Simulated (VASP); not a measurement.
# Cr in VASP: further runs

Runs on Cr. Level: PBE. Tasks: single point, relaxation of cell and atoms.

All numbers are computed with VASP 6.6.1; they aren't measurements. Logs are shortened: lines on timing, memory, paths and dates and some standing lists are left out, and cuts for length are marked.

## (1) The cell of the first run

It takes space group Fmmm (No. 69, orthorhombic). The conventional cell has a = 2.784 Å, b = 3.989 Å, c = 8.691 Å, α = 90.00°, β = 90.00°, γ = 90.00°. Cr (site symmetry mm2) has 11 Cr at 2.29 to 2.86 Å within 3.0 Å.

## (2) Single point, PBE

Input file INCAR:

```
  PREC = Accurate
  ENCUT = 520
  EDIFF = 1E-6
  ISMEAR = 0
  SIGMA = 0.1
  LREAL = F
  LASPH = T
  NELM = 80
  ALGO = Normal
  ISIF = 2
  LWAVE = F
  LCHARG = F
  GGA = PE
  NBANDS = 19
```

Input file KPOINTS:

```
Automatic mesh
0
Gamma
  8 8 8
```

Input file POSCAR:

```
Cr
1.0
    0.0000000000      1.9945671069      4.3457374032
    1.3920374990      0.0000000000      4.3457374032
    1.3920374990      1.9945671069      0.0000000000
Cr
2
Direct
    0.1317845593      0.1317845593      0.8682154407
    0.8682154407      0.8682154407      0.1317845593
```

Potentials or basis: VASP PAW PBE potentials, release 64 (Cr_pv).

The run is started by

```bash
> cat potpaw_PBE.64/Cr_pv/POTCAR > POTCAR
> mpirun -np 1 vasp_std > vasp.out
```

OUTCAR:

```text
PREC = Accurate
   ENCUT = 520
   EDIFF = 1E-6
   ISMEAR = 0
   LREAL = F
   LASPH = T
   NELM = 80
   ISIF = 2
   GGA = PE

 ion  position               nearest neighbor table
   1  0.132  0.132  0.868-   2 2.29   2 2.48   2 2.48   2 2.86   2 2.86
   2  0.868  0.868  0.132-   1 2.29   1 2.48   1 2.48   1 2.86   1 2.86

  LATTYP: Found a face centered orthorhombic cell.
 ALAT       =     2.7840749980
 B/A-ratio  =     1.4328400696
 C/A-ratio  =     3.1218536902

  Lattice vectors:

 A1 = (   0.0000000000,   1.9945671069,   4.3457374032)
 A2 = (   1.3920374990,   0.0000000000,   4.3457374032)
 A3 = (   1.3920374990,   1.9945671069,   0.0000000000)

Analysis of symmetry for initial positions (statically):
=====================================================================
 Subroutine PRICEL returns:
 Original cell was already a primitive cell.

 Routine SETGRP: Setting up the symmetry group for a
 face centered orthorhombic supercell.

 Subroutine GETGRP returns: Found  8 space group operations
 (whereof  8 operations were pure point group operations)
 out of a pool of  8 trial point group operations.

The static configuration has the point symmetry D_2h.

Analysis of symmetry for dynamics (positions and initial velocities):
=====================================================================
 Subroutine PRICEL returns:
 Original cell was already a primitive cell.

 Routine SETGRP: Setting up the symmetry group for a
 face centered orthorhombic supercell.

 Subroutine GETGRP returns: Found  8 space group operations
 (whereof  8 operations were pure point group operations)
 out of a pool of  8 trial point group operations.

The dynamic configuration has the point symmetry D_2h.

 Subroutine INISYM returns: Found  8 space group operations
 (whereof  8 operations are pure point group operations),
 and found     1 'primitive' translations

----------------------------------------------------------------------------------------

                                     Primitive cell

  volume of cell :      24.1320

  direct lattice vectors                    reciprocal lattice vectors
     0.000000000  1.994567107  4.345737403    -0.359185726  0.250680961  0.115055272
     1.392037499  0.000000000  4.345737403     0.359185726 -0.250680961  0.115055272
     1.392037499  1.994567107  0.000000000     0.359185726  0.250680961 -0.115055272

  length of vectors
     4.781603447  4.563244676  2.432296516     0.452871997  0.452871997  0.452871997

  position of ions in fractional coordinates (direct lattice)
     0.131784559  0.131784559  0.868215441
     0.868215441  0.868215441  0.131784559

  ion indices of the primitive-cell ions
   primitive index   ion index
                 1           1
                 2           2

----------------------------------------------------------------------------------------

 KPOINTS: Automatic mesh

Automatic generation of k-mesh.
 Grid dimensions read from file:
 generate k-points for:    8    8    8

 Generating k-lattice:

  Cartesian coordinates                     Fractional coordinates (reciprocal lattice)
    -0.044898216  0.031335120  0.014381909     0.125000000  0.000000000  0.000000000
     0.044898216 -0.031335120  0.014381909    -0.000000000  0.125000000 -0.000000000
     0.044898216  0.031335120 -0.014381909     0.000000000  0.000000000  0.125000000

  Length of vectors
     0.056609000  0.056609000  0.056609000

  Shift w.r.t. Gamma in fractional coordinates (k-lattice)
     0.000000000  0.000000000  0.000000000

 Subroutine IBZKPT returns following result:
 ===========================================

 Found     95 irreducible k-points:

 Following reciprocal coordinates:
            Coordinates               Weight
  0.000000  0.000000  0.000000      1.000000
  0.125000  0.000000  0.000000      8.000000
  0.250000  0.000000  0.000000      8.000000
  0.375000  0.000000  0.000000      8.000000
  0.500000  0.000000  0.000000      4.000000
  0.125000  0.125000  0.000000      2.000000
[... 16 lines left out ...]
  0.250000  0.000000  0.125000      8.000000
  0.375000  0.000000  0.125000      8.000000
 [... further k-points ...]
   k-points           NKPTS =     95   k-points in BZ     NKDIM =     95   number of bands    NBANDS=     19
   number of dos      NEDOS =    301   number of ions     NIONS =      2
   total plane-waves  NPLWV =  23328
   dimension x,y,z NGX =    36 NGY =   36 NGZ =   18
   dimension x,y,z NGXF=    72 NGYF=   72 NGZF=   36
   ions per type =               2
   NGX,Y,Z   is equivalent  to a cutoff of  12.52, 13.12, 12.30 a.u.
   NGXF,Y,Z  is equivalent  to a cutoff of  25.03, 26.23, 24.61 a.u.
 SYSTEM =  unknown system
   PREC   = accura    normal or accurate (medium, high low for compatibility)
   ISTART =      0    job   : 0-new  1-cont  2-samecut
   ICHARG =      2    charge: 1-file 2-atom 10-const
   ISPIN  =      1    spin polarized calculation?
   LNONCOLLINEAR =      F non collinear calculations
   LSORBIT =      F    spin-orbit coupling
   LASPH  =      T    aspherical Exc in radial PAW
   ENCUT  =  520.0 eV  38.22 Ry    6.18 a.u.   8.89  8.48  4.52*2*pi/ulx,y,z
   NELM   =     80;   NELMIN=  2; NELMDL= -5     # of ELM steps
   EDIFF  = 0.1E-05   stopping-criterion for ELM
   LREAL  =      F    real-space projection
   EDIFFG = 0.1E-04   stopping-criterion for IOM
   NSW    =      0    number of steps for IOM
   IBRION =     -1    ionic relax: 0-MD 1-quasi-New 2-CG
   NFREE  =      0    steps in history (QN), initial steepest desc. (CG)
   ISIF   =      2    stress and relaxation
   ISYM   =      2    0-nonsym 1-usesym 2-fastsym
   POTIM  = 0.5000    time-step for ionic-motion
   TEBEG  =    0.0;   TEEND  =   0.0 temperature during run
   PSTRESS=    0.0 pullay stress
   NELECT =      24.0000    total number of electrons
   NUPDOWN=      -1.0000    fix difference up-down
   EMIN   =  10.00;   EMAX   =-10.00  energy-range for DOS
   EFERMI =   0.00;   METHOD = LEGACY
   ISMEAR =     0;   SIGMA  =   0.10  broadening in eV -4-tet -1-fermi 0-gaus
   EFERMI_NEDOS =   21; number of points for ismear=-14 and -15
   IALGO  =     38    algorithm
   IMIX   =      4    mixing-type and parameters
     AMIX     =   0.40;   BMIX     =  1.00
     AMIX_MAG =   1.60;   BMIX_MAG =  1.00
  volume/ion in A,a.u.               =      12.07        81.43
  Fermi-wavevector in a.u.,A,eV,Ry     =   1.634109  3.088017 36.331782  2.670311
  Thomas-Fermi vector in A             =   2.725802
   LORBIT       =      0    0 simple, 1 ext, 2 COOP (PROOUT), +10 PAW based schemes
   GGA     = PE    functional components
   LHFCALC =     F    Hartree Fock is set to
   AEXX    =    0.0000 exact exchange contribution
   IVDW    =     0    specifies the selected vdW correction
   LEPSILON=     F    determine dielectric tensor
   LRPA    =     F    only Hartree local field effects (RPA)
 non-spin polarized calculation
 Gauss-broadening in eV      SIGMA  =   0.10
  energy-cutoff  :      520.00
  volume of cell :       24.13
 maximum number of plane-waves:       669
   NGX = 17   NGY = 17   NGZ =  9

 number of electron      23.9999995 magnetization

 Free energy of the ion-electron system (eV)
  ---------------------------------------------------
  ext. energy  EPLUGINS =         0.00000000
  ---------------------------------------------------
  free energy    TOTEN  =       -18.06142725 eV

  energy without entropy =      -18.05018875  energy(sigma->0) =      -18.05580800

 E-fermi :  10.4256     XC(G=0): -13.3561

 val. band max:       10.4147068732   @ k =   0.3750   0.0000   0.2500
 cond. band min:      10.4534368545   @ k =   0.5000   0.0000   0.2500
 fundamental gap:      0.0387299813
 Fermi energy:        10.4256139175

 k-point     1 :       0.0000    0.0000    0.0000
  band No.  band energies     occupation
      1     -33.1390      2.00000
      2     -32.3149      2.00000
      3     -32.2478      2.00000
      4     -32.1491      2.00000
      5     -32.0951      2.00000
      6     -32.0821      2.00000
[... 11 lines left out ...]
     18      12.3872      0.00000
     19      17.7883      0.00000

 k-point     2 :       0.1250    0.0000    0.0000
  band No.  band energies     occupation
      1     -33.1003      2.00000
      2     -32.3936      2.00000
      3     -32.3282      2.00000
      4     -32.1888      2.00000
      5     -32.1442      2.00000
      6     -32.0862      2.00000
[... 11 lines left out ...]
     18      13.3089      0.00000
     19      17.7914      0.00000

 k-point     3 :       0.2500    0.0000    0.0000
  band No.  band energies     occupation
      1     -33.0106      2.00000
      2     -32.6459      2.00000
      3     -32.5605      2.00000
      4     -32.2335      2.00000
      5     -32.1882      2.00000
      6     -32.1074      2.00000
[... 11 lines left out ...]
     18      15.0079      0.00000
     19      17.7981      0.00000

 k-point     4 :       0.3750    0.0000    0.0000
  band No.  band energies     occupation
      1     -32.9817      2.00000
      2     -32.9174      2.00000
      3     -32.7199      2.00000
      4     -32.2814      2.00000
      5     -32.1973      2.00000
      6     -32.1392      2.00000
[... 11 lines left out ...]
     18      15.6821      0.00000
     19      17.8002      0.00000

 k-point     5 :       0.5000    0.0000    0.0000
  band No.  band energies     occupation
      1     -33.0407      2.00000
      2     -33.0191      2.00000
      3     -32.7174      2.00000
      4     -32.3049      2.00000
      5     -32.1959      2.00000
      6     -32.1581      2.00000
[... 11 lines left out ...]
     18      14.9042      0.00000
     19      17.6037      0.00000
[... 334 lines left out ...]
      2     -32.5441      2.00000
      3     -32.3729      2.00000
      4     -32.1888      2.00000
      5     -32.1503      2.00000
      6     -32.0939      2.00000
[... 11 lines left out ...]
     18      13.0523      0.00000
     19      17.8019      0.00000

 k-point    22 :       0.1250    0.0000    0.1250
  band No.  band energies     occupation
      1     -33.1024      2.00000
      2     -32.3678      2.00000
      3     -32.2988      2.00000
      4     -32.2963      2.00000
      5     -32.2198      2.00000
      6     -32.0691      2.00000
[... 11 lines left out ...]
     18      13.5979      0.00000
     19      17.7894      0.00000

 k-point    23 :       0.2500    0.0000    0.1250
  band No.  band energies     occupation
      1     -33.0395      2.00000
      2     -32.5729      2.00000
      3     -32.5417      2.00000
      4     -32.2942      2.00000
      5     -32.2681      2.00000
      6     -32.0725      2.00000
[... 11 lines left out ...]
     18      15.2207      0.00000
     19      17.7942      0.00000

 k-point    24 :       0.3750    0.0000    0.1250
  band No.  band energies     occupation
      1     -32.9816      2.00000
      2     -32.8470      2.00000
      3     -32.7517      2.00000
      4     -32.3234      2.00000
      5     -32.2758      2.00000
      6     -32.1016      2.00000
[... 11 lines left out ...]
     18      16.4473      0.00000
     19      17.8016      0.00000

 [... further k-points ...]
[... 5 lines left out ...]
  --------------------------------------------------------------------------------------
  -------------------------------------------------------------------------------------
  Total       -0.0550371     -0.0306282     -0.0744338      0.0000000      0.0000000      0.0000000
  in kB       -3.6540394     -2.0334732     -4.9418269      0.0000000      0.0000000      0.0000000
  external PRESSURE =      -3.5431132 kB  Pullay stress =       0.0000000 kB

 VOLUME and BASIS-vectors are now :
 -----------------------------------------------------------------------------
  energy-cutoff  :      520.00
  volume of cell :       24.13
      direct lattice vectors                 reciprocal lattice vectors
     0.000000000  1.994567107  4.345737403    -0.359185726  0.250680961  0.115055272
     1.392037499  0.000000000  4.345737403     0.359185726 -0.250680961  0.115055272
     1.392037499  1.994567107  0.000000000     0.359185726  0.250680961 -0.115055272

 POSITION                                       TOTAL-FORCE (eV/Angst)
 -----------------------------------------------------------------------------------
      1.39204      1.99457      1.14540         0.000000      0.000000      0.008277
      1.39204      1.99457      7.54607         0.000000      0.000000     -0.008277
 -----------------------------------------------------------------------------------
    total drift:                                0.000000      0.000000      0.000000

  FREE ENERGIE OF THE ION-ELECTRON SYSTEM (eV)
  ---------------------------------------------------
  free  energy   TOTEN  =       -18.0614272484 eV

  energy  without entropy=      -18.0501887454  energy(sigma->0) =      -18.05580800
```

Wall time 22 s (1 thread of Intel Xeon 6975P-C (Granite Rapids), shared host); peak memory 0.18 GiB.

What came out:

- Free energy: -18.0614 eV
- Pressure: -0.4 GPa
- Largest force: 0.008 eV/Å
- Band gap on the k mesh: zero (bands 12 and 13 overlap by 1.03 eV)

Forces on the atoms (eV/Å):
```
Cr   0.000  0.000  0.008
Cr   0.000  0.000 -0.008
```

Levels at points of the mesh, in eV from the Fermi level:
```
           k point  band 8  band 9  band 10  band 11  band 12  band 13  band 14  band 15  band 16  band 17
(0.00, 0.00, 0.00)   -3.68   -2.06    -1.79    -1.49     0.10     0.77     0.79     1.07     1.15     1.36
(0.50, 0.00, 0.00)   -3.86   -2.59    -2.41    -0.44     0.12     0.68     1.68     1.97     2.10     3.79
(0.50, 0.50, 0.00)   -5.66   -2.65    -2.15    -1.08    -0.43    -0.24     0.94     0.96     1.10     2.12
(0.50, 0.00, 0.50)   -4.22   -3.33    -0.81    -0.51     0.18     1.12     1.48     2.86     2.94     3.00
(0.00, 0.50, 0.50)   -3.19   -2.80    -2.49    -1.79    -0.30     1.77     2.08     2.77     3.03     5.92
```

Caveat: the run has no spin polarisation. Spin polarisation is off, so any magnetic state and its effect on volume and gap are missing.

## (3) Single point, PBE

Input file INCAR:

```
SYSTEM = Cr
PREC = Accurate ; ENCUT = 520
EDIFF = 1E-6 ; ISMEAR = 0
SIGMA = 0.1 ; LREAL = .FALSE.
LASPH = .TRUE. ; NELM = 100
ALGO = Normal ; ISIF = 2
LWAVE = .FALSE. ; LCHARG = .TRUE.
GGA = PE ; LELF = .TRUE.
LVHAR = .TRUE. ; NBANDS = 32
```

Input file KPOINTS:

```
regular mesh
0
G
  6 6 4
  0 0 0
```

Input file POSCAR:

```
Cr
1.0
    1.9940629529     -4.3593038310      0.0000000000
    1.9940629529      4.3593038310      0.0000000000
    0.0000000000      0.0000000000      2.7742037720
Cr
4
Direct
    0.1317804490      0.8682195510      0.0000607558
    0.6317804490      0.3682195510      0.4999392442
    0.8682195510      0.1317804490      0.9999392442
    0.3682195510      0.6317804490      0.5000607558
```

Potentials or basis: VASP PAW PBE potentials, release 64 (Cr_pv).

The run is started by

```bash
> cat potpaw_PBE.64/Cr_pv/POTCAR > POTCAR
> mpirun -np 1 vasp_std > vasp.out
```

It took 29 s on 1 thread of Intel Xeon 6975P-C (Granite Rapids), shared host; peak memory 0.2 GiB.

Results (log left out):

* Free energy: -36.1210 eV
* Pressure: -0.2 GPa
* Largest force: 0.009 eV/Å
* Band gap on the k mesh: zero (bands 24 and 25 overlap by 0.89 eV)

Forces on the atoms (eV/Å):
```
Cr   0.000 -0.009 -0.001
Cr   0.000 -0.009  0.001
Cr   0.000  0.009  0.001
Cr   0.000  0.009 -0.001
```

Stress tensor (GPa, compression positive):
```
-0.27  0.00  0.00
 0.00 -0.06  0.00
 0.00  0.00 -0.30
```

Levels at points of the mesh, in eV from the Fermi level:
| k point | band 21 | band 22 | band 23 | band 24 | band 25 | band 26 | band 27 | band 28 |
| --- | --- | --- | --- | --- | --- | --- | --- | --- |
| (0.00, 0.00, 0.00) | -1.69 | -1.40 | -0.23 | 0.11 | 0.85 | 0.86 | 1.15 | 1.21 |
| (0.50, 0.00, 0.00) | -0.64 | -0.64 | -0.64 | -0.64 | 0.04 | 0.04 | 0.35 | 0.35 |
| (0.50, 0.50, 0.00) | -0.76 | -0.43 | -0.42 | -0.14 | 0.26 | 1.01 | 1.05 | 1.15 |
| (0.00, 0.00, 0.50) | -1.36 | -1.36 | -0.49 | -0.49 | 0.62 | 0.62 | 0.70 | 0.70 |
| (0.50, 0.00, 0.50) | -0.36 | -0.36 | 0.17 | 0.17 | 0.76 | 0.76 | 1.76 | 1.76 |
| (0.50, 0.50, 0.50) | -1.48 | -1.48 | -0.49 | -0.49 | -0.02 | -0.02 | 0.79 | 0.79 |

Caveat: the k points lie up to 0.57 Å⁻¹ apart, too coarse for converged energies and pressures of a metal; the run has no spin polarisation.

## (4) Relaxation of cell and atoms, PBE

Input file INCAR:

```
SYSTEM = Cr
ALGO = Normal
EDIFF = 1E-6
EDIFFG = -0.04
ENCUT = 600
GGA = PE
IBRION = 2
ISIF = 3
ISMEAR = 0
LASPH = .TRUE.
LCHARG = .FALSE.
LREAL = .FALSE.
LWAVE = .FALSE.
NELM = 100
NSW = 90
PREC = Accurate
SIGMA = 0.1
```

Input file KPOINTS:

```
k-points
0
G
  8 8 8
  0 0 0
```

Input file POSCAR:

```
Cr
1.0
    0.0000000000      1.9940629529      4.3593038310
    1.3871018860      0.0000000000      4.3593038310
    1.3871018860      1.9940629529      0.0000000000
Cr
2
Direct
    0.1317804490      0.1317804490      0.8682195510
    0.8682195510      0.8682195510      0.1317804490
```

The run is started by

```bash
> cat potpaw_PBE.64/Cr_pv/POTCAR > POTCAR
> mpirun -np 1 vasp_std > vasp.out
```

It took 48 s on 1 thread of Intel Xeon 6975P-C (Granite Rapids), shared host; peak memory 0.19 GiB.

It converged, with:

| Property | Result |
| --- | --- |
| Free energy | -18.0611 eV |
| Relaxed volume | 12.03 Å³/atom |
| Relaxed cell | a = 4.777 Å, b = 4.559 Å, c = 2.430 Å, α = 79.95°, β = 69.99°, γ = 30.05° |
| Space group after relaxing (to 0.1 Å) | Fmmm (No. 69) |
| Energy gained by relaxing | 0.2 meV/atom |
| Ionic steps | 2 |
| Pressure after relaxing | 0.3 GPa |
| Band gap on the k mesh | zero (bands 12 and 13 overlap by 1.04 eV) |

Stress tensor (GPa, compression positive):
```
0.30 0.00 0.00
0.00 0.41 0.00
0.00 0.00 0.13
```

The path:
| step | energy change (eV) | largest force (eV/Å) | pressure (GPa) | volume (Å³) |
| --- | --- | --- | --- | --- |
| 1 | 0.0000 | 0.0048 | -0.24 | 24.12 |
| 2 | -0.0004 | 0.0007 | 0.28 | 24.05 |

Final structure:
```xyz
2
Lattice="0.0000 1.9926 4.3415 1.3901 0.0000 4.3415 1.3901 1.9926 0.0000" Properties=species:S:1:pos:R:3 pbc="T T T"
Cr    1.3901    1.9926    1.1445
Cr    1.3901    1.9926    7.5385
```

Levels at points of the mesh, in eV from the Fermi level:
| k point | band 8 | band 9 | band 10 | band 11 | band 12 | band 13 | band 14 | band 15 | band 16 |
| --- | --- | --- | --- | --- | --- | --- | --- | --- | --- |
| (0.00, 0.00, 0.00) | -3.69 | -2.07 | -1.80 | -1.49 | 0.10 | 0.77 | 0.79 | 1.08 | 1.15 |
| (0.50, 0.00, 0.00) | -3.87 | -2.60 | -2.42 | -0.44 | 0.12 | 0.69 | 1.69 | 1.98 | 2.11 |
| (0.50, 0.50, 0.00) | -5.67 | -2.66 | -2.16 | -1.09 | -0.44 | -0.24 | 0.95 | 0.96 | 1.10 |
| (0.50, 0.00, 0.50) | -4.24 | -3.35 | -0.81 | -0.52 | 0.18 | 1.13 | 1.48 | 2.87 | 2.95 |
| (0.00, 0.50, 0.50) | -3.21 | -2.82 | -2.51 | -1.79 | -0.30 | 1.78 | 2.09 | 2.78 | 3.04 |

Caveat: the run has no spin polarisation.

## (5) The runs side by side

```csv
task,cell,k mesh,cutoff (eV),gap on the mesh (eV),pressure (GPa),largest force (eV/Å)
single point,"a = 4.782, b = 4.563, c = 2.432 Å, angles 79.9, 70.0, 30.1°, 2 atoms, atomic positions A",8 × 8 × 8,520,none,-0.4,0.01
single point,"a = 4.794, b = 4.794, c = 2.774 Å, angles 90.0, 90.0, 130.8°, 4 atoms, atomic positions B",6 × 6 × 4,520,none,-0.2,0.01
relaxation of cell and atoms,"relaxed from a = 4.794, b = 4.575, c = 2.429 Å, angles 80.0, 70.0, 29.9°, 2 atoms, atomic positions A",8 × 8 × 8,600,none,0.3,-
```

Alike in all rows: level PBE; potentials or basis VASP PAW PBE potentials, release 64 (Cr_pv); no spin polarisation; smearing gaussian 0.1 eV.

Caveats: some runs use coarse meshes; the run has no spin polarisation.

Total energies depend on the potentials used, so only differences within one code and one set of settings carry meaning.

The gap in the log of VASP goes by the Fermi energy; the results here count the filled bands.